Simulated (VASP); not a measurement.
Set up this calculation in VASP 6.6.1, as the native input.

```yaml
Task: single point
Functional: r2SCAN
Potentials_or_basis: VASP PAW PBE potentials, release 64 (Yb, B)
Cutoff: 520 eV
k_mesh: 8 × 8 × 7
Occupations: fermi-dirac, width 0.05 eV
Spin: collinear spin, ferromagnetic start
Starting_moments: "[1.0, 0.0, 0.0] μB"
Dipole_correction: no
Further_INCAR_settings: ALGO = Normal; EDIFF = 1e-06; NBANDS = 26
```

The system is YbB2.

```
Yb B
1.0
     3.25030    0.00000    0.00000
    -1.62515    2.81484    0.00000
     0.00000    0.00000    3.73150
Yb B
1 2
Cartesian
  0.0000 0.0000 0.0000
  1.6252 0.9383 1.8658
  0.0000 1.8766 1.8658
```

One way to write it, as run:

POSCAR

```
YbB2
1.0
    3.2503000000      0.0000000000      0.0000000000
   -1.6251500000      2.8148423699      0.0000000000
    0.0000000000      0.0000000000      3.7315000000
Yb B
1 2
Direct
    0.0000000000      0.0000000000      0.0000000000
    0.6666666667      0.3333333333      0.5000000000
    0.3333333333      0.6666666667      0.5000000000
```

INCAR.step1

```
SYSTEM = YbB2
PREC = Accurate
ENCUT = 520
ISMEAR = -1
SIGMA = 0.05
LREAL = .False.
LASPH = .True.
NELM = 150
ISPIN = 2
MAGMOM = 1 0 0
LMAXMIX = 6
NBANDS = 26
GGA = PE
ALGO = Normal
EDIFF = 1E-4
LWAVE = .True.
LCHARG = .False.
```

INCAR.step2

```
SYSTEM = YbB2
PREC = Accurate
ENCUT = 520
EDIFF = 1E-6
ISMEAR = -1
SIGMA = 0.05
LREAL = .False.
LASPH = .True.
NELM = 150
ALGO = Normal
ISIF = 2
LWAVE = .False.
LCHARG = .False.
ISPIN = 2
MAGMOM = 1 0 0
LORBIT = 11
LMAXMIX = 6
METAGGA = R2SCAN
LMIXTAU = .True.
NBANDS = 26
ISTART = 1
```

KPOINTS

```
Automatic mesh
0
Gamma
  8 8 7
  0 0 0
```

Potentials or basis: VASP PAW PBE potentials, release 64 (Yb, B).

Command:

```console
$ cat potpaw_PBE.64/Yb/POTCAR potpaw_PBE.64/B/POTCAR > POTCAR
$ cp INCAR.step1 INCAR
$ mpirun -np 1 vasp_std > vasp.out
$ cp INCAR.step2 INCAR
$ mpirun -np 1 vasp_std > vasp.out
```

Results of the run:

The pressure is 2.3 GPa and the net moment is -0.36 μB per cell. The site moments are Yb -0.34; B -0.01 μB and the valence electrons inside the program's atomic spheres are Yb 22.23; B 1.84.

Caveat: the stress differs along the axes, from -0 to 8 GPa; the PAW data sets were made with another functional, which shifts forces and pressure a little.

Wall time 5.8 min on 1 thread of Intel(R) Xeon(R) 6975P-C (Granite Rapids), with other jobs on the host, peak memory 0.22 GiB.
